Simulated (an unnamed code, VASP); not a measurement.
**GaSb: VASP beside the unnamed code**

```xyz
2
Lattice="0.0000 3.0993 3.0993 3.0993 0.0000 3.0993 3.0993 3.0993 0.0000" Properties=species:S:1:pos:R:3 pbc="T T T"
Sb    4.6489    4.6489    4.6489
Ga    0.0000    0.0000    0.0000
```

Alike in both runs: task single point; functional r2SCAN50; k mesh 4 × 4 × 4; occupations fermi-dirac, width 0.05 eV; no spin polarisation.

|  | VASP | unnamed code |
| --- | --- | --- |
| version | VASP 6.6.1 | unnamed code |
| potentials or method | VASP PAW PBE potentials, release 64 (Sb, Ga_d) | unnamed-code PAW |
| plane-wave cutoff (eV) | 520 | 500 |
| valence electrons in the cell | 18 | 28 |

|  | VASP | unnamed code | unnamed code less VASP |
| --- | --- | --- | --- |
| gap on the k mesh at the Fermi level (eV) | 3.08 | 2.70 | -0.375 |
| least direct gap on the mesh (eV) | 3.08 | 2.70 | -0.375 |
| pressure (GPa) | -5.8 | -3.6 | +2.27 |

VASP's potentials were made for PBE, not for r2SCAN50. One of these differences is far larger than is usual between the two programs; its cause wasn't traced. VASP's potentials hold 18 valence electrons a cell and the unnamed code's 28, so a difference there can come from the potentials and not from the codes.

The k mesh is coarse, so the values compare programs but aren't converged. Spin-orbit coupling is off throughout.

Time and hardware:

- unnamed code: 29 s of wall time on 2 threads of an Intel Xeon Platinum 8375C (Ice Lake), started by `dft run input.yaml --threads 2 --pin off --max-ram 5632MiB --backend cpu --events-out ev --progress --plain --runs-dir out`.

Each run was timed once on a host shared with other jobs, which can slow it. A time includes anything else that the run computed. The unnamed code was a development build. These times show the scale of the cost.
